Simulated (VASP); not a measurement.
Here is a VASP 6.6.1 calculation.

INCAR

```
PREC = Accurate
ENCUT = 520
EDIFF = 1E-6
ISMEAR = -1
SIGMA = 0.01
LREAL = F
LASPH = T
NELM = 120
ALGO = Normal
ISIF = 2
LWAVE = F
LCHARG = F
GGA = PE
NBANDS = 86
NELECT = 130.0
GGA_COMPAT = F
```

The input KPOINTS:

```
Automatic mesh
0
Gamma
  1 1 1
```

File POSCAR:

```
AlSi12N16
1.0
    7.6633883300      0.0000000000      0.0000000000
   -3.8316941700      6.6366889800      0.0000000000
    0.0000000000      0.0000000000      5.8522780000
Si N Al
12 16 1
Direct
    0.2298561448      0.8246949671      0.3711735840
    0.4053926911      0.2302565337      0.1209930560
    0.8243722907      0.5947982513      0.1209580269
    0.1753232695      0.4063386137      0.3710420113
    0.5939400785      0.7697228265      0.3710833628
    0.7692907616      0.1756791683      0.1211135219
    0.2353097180      0.8244112413      0.8741056047
    0.4111550977      0.2358395888      0.6179171598
    0.8242004006      0.5898225775      0.6182635206
    0.1752677701      0.4107726019      0.8737158419
    0.5903008154      0.7660565404      0.8733799044
    0.7655952526      0.1755415997      0.6186380756
    0.3331113311      0.6671982088      0.3722820413
    0.6663730443      0.3338414692      0.1193410498
    0.9662093927      0.6716441005      0.3711792229
    0.2952609918      0.9666532543      0.1211051491
    0.6712447249      0.7052658357      0.1207181204
    0.3286458193      0.2957244201      0.3710604657
    0.0331750573      0.3290707168      0.1208505474
    0.7047597392      0.0336380085      0.3714515954
    0.3337201500      0.6668322131      0.8738557874
    0.6669893852      0.3334445846      0.6185126544
    0.9684380856      0.6683994102      0.8683475050
    0.2997334956      0.9685642976      0.6239903504
    0.6646103258      0.6964697327      0.6234385995
    0.3302858423      0.2987557509      0.8680664179
    0.0318812621      0.3344396591      0.6236656905
    0.6974564808      0.0320461002      0.8686497805
    0.0031075485      0.0007613736     -0.2560496955
```

Potentials or basis: VASP PAW PBE potentials, release 64 (Si, N, Al).

Run with:

```bash
$ cat potpaw_PBE.64/Si/POTCAR potpaw_PBE.64/N/POTCAR potpaw_PBE.64/Al/POTCAR > POTCAR
$ mpirun -np 1 vasp_gam > vasp.out
```

Q: Predict the largest force.

A: 0.031 eV/Å.

Forces in eV/Å, atoms in the order of the input:
```
Si  -0.007  0.002  0.001
Si  -0.009 -0.011 -0.007
Si  -0.005  0.010 -0.008
Si   0.001 -0.008 -0.003
Si   0.007  0.004  0.000
Si   0.011 -0.007 -0.007
Si  -0.007  0.020 -0.010
Si  -0.013 -0.017  0.023
Si  -0.011  0.016  0.020
Si  -0.007 -0.012 -0.006
Si   0.013 -0.005 -0.005
Si   0.008  0.003  0.018
N   -0.001 -0.001  0.007
N    0.002  0.001 -0.001
N    0.008 -0.006 -0.003
N    0.001  0.008  0.009
N    0.004  0.000  0.009
N    0.000  0.010 -0.006
N   -0.004 -0.001  0.011
N   -0.004 -0.001 -0.006
N   -0.003 -0.004  0.007
N    0.003  0.000 -0.007
N    0.001 -0.019  0.000
N   -0.003  0.003 -0.007
N    0.008  0.009 -0.009
N    0.018  0.018  0.000
N    0.001 -0.014 -0.007
N   -0.013  0.005  0.001
Al   0.001 -0.001 -0.013
```

Caveat: the k points lie up to 1.07 Å⁻¹ apart; the cell carries a net charge on a neutralising background, which shifts energy and pressure.

Run time: the PBE single point behind this (29 atoms in its input) took 55 s of wall time on one MPI rank of Intel Xeon Platinum 8259CL (Skylake/Cascade Lake). The host was shared with other jobs, which can slow a run.
